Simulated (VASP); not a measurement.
Input of a VASP 6.6.1 run:

The input INCAR:

```
SYSTEM = BiMo2
  PREC = Accurate
  ENCUT = 520
  EDIFF = 1E-7
  ISMEAR = 0
  SIGMA = 0.1
  LREAL = .FALSE.
  LASPH = .TRUE.
  NELM = 60
  ALGO = Normal
  ISIF = 2
  LWAVE = .FALSE.
  LCHARG = .FALSE.
  GGA = PE
  NBANDS = 52
```

The input KPOINTS:

```
regular mesh
0
G
  6 6 2
  0 0 0
```

File POSCAR:

```
BiMo2
1.0
    3.2627824509      0.0000000000      0.0000000000
   -1.6313912254      2.8256524895      0.0000000000
    0.0000000000      0.0000000000     13.4955848611
Bi Mo
2 4
Direct
    0.3333333333      0.6666666667      0.2500000000
    0.6666666667      0.3333333333      0.7500000000
    0.3333333333      0.6666666667      0.5606829867
    0.6666666667      0.3333333333      0.0606829867
    0.3333333333      0.6666666667      0.9393170133
    0.6666666667      0.3333333333      0.4393170133
```

Potentials or basis: VASP PAW PBE potentials, release 64 (Bi_d, Mo_sv).

Launch:

```sh
$ cat potpaw_PBE.64/Bi_d/POTCAR potpaw_PBE.64/Mo_sv/POTCAR > POTCAR
$ mpirun -np 1 vasp_std > vasp.out
```

Q: Predict the band gap on the k mesh.

A: Zero (bands 43 and 44 overlap by 2.18 eV).

Q: Estimate the largest force.

A: 0.020 eV/Å.

Q: What does it give for the pressure?

A: 0.2 GPa.

Stress tensor (GPa, compression positive):
```
0.19 0.00 0.00
0.00 0.19 0.00
0.00 0.00 0.32
```

Caveat: the k points lie up to 0.37 Å⁻¹ apart, too coarse for converged energies and pressures of a metal; spin-orbit coupling is left out, which moves the levels of the heavy elements.

The PBE single point behind this (6 atoms in its input) took 1.8 min (wall time) on one MPI rank of virtual AMD Turin. The host was shared, so the time is rough.
